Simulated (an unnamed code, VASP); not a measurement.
# Mg2BeS3: VASP beside the unnamed code

```xyz
6
Lattice="3.5489 0.0000 0.0000 -1.7744 3.0734 0.0000 0.0000 0.0000 8.7968" Properties=species:S:1:pos:R:3 pbc="T T T"
Mg    0.0000    2.0490    5.9378
Mg    1.7744    1.0245    2.8590
Be    0.0000    0.0000    0.0000
S     0.0000    2.0490    1.2654
S     1.7744    1.0245    7.5314
S     0.0000    0.0000    4.3984
```

Change from the starting cell: species swapped into the InSn2Te3 type (P-3m1, No. 164).

Alike in both runs: functional PBE; k mesh 12 × 12 × 4; occupations gaussian, width 0.02 eV; no spin polarisation.

The unnamed code relaxed the structure, and its values are those at the end. VASP's run is a single point on that final structure, the one shown.

|  | VASP | unnamed code |
| --- | --- | --- |
| version | VASP 6.6.1 | unnamed code |
| potentials or method | VASP PAW PBE potentials, release 64 (Mg, Be, S) | scalar-relativistic, plane waves, PAW |
| plane-wave cutoff (eV) | 600 | 420 |
| valence electrons in the cell | 24 | 40 |

```csv
,VASP,unnamed code,unnamed code less VASP
gap on the k mesh at the Fermi level (eV),2.16,2.16,+0.006
least direct gap on the mesh (eV),2.78,2.79,+0.003
pressure (GPa),-0.2,0.0,+0.21
rms of the force components (eV/Å),0.005,0.001,-0.0042
```

VASP's potentials hold 24 valence electrons a cell and the unnamed code's 40, so a difference there can come from the potentials and not from the codes.

Cost of the runs:

|  | VASP | unnamed code |
| --- | --- | --- |
| wall time | not given | 35 s |
| run on | 1 core | 1 thread |
| processor | AMD EPYC 9R45 (Zen 5) | Arm Neoverse V1 |
| launch command | `mpirun -np 1 vasp_std > vasp.out` | `dft run input.yaml --threads 1 --pin off --max-ram 2560MiB --backend cpu --events-out ev --progress --plain --runs-dir out` |

Each run was timed once on a shared host, so it is rough. The unnamed code's time covers its whole relaxation, of 4 steps. The unnamed code was a development build. These times show the scale of the cost.
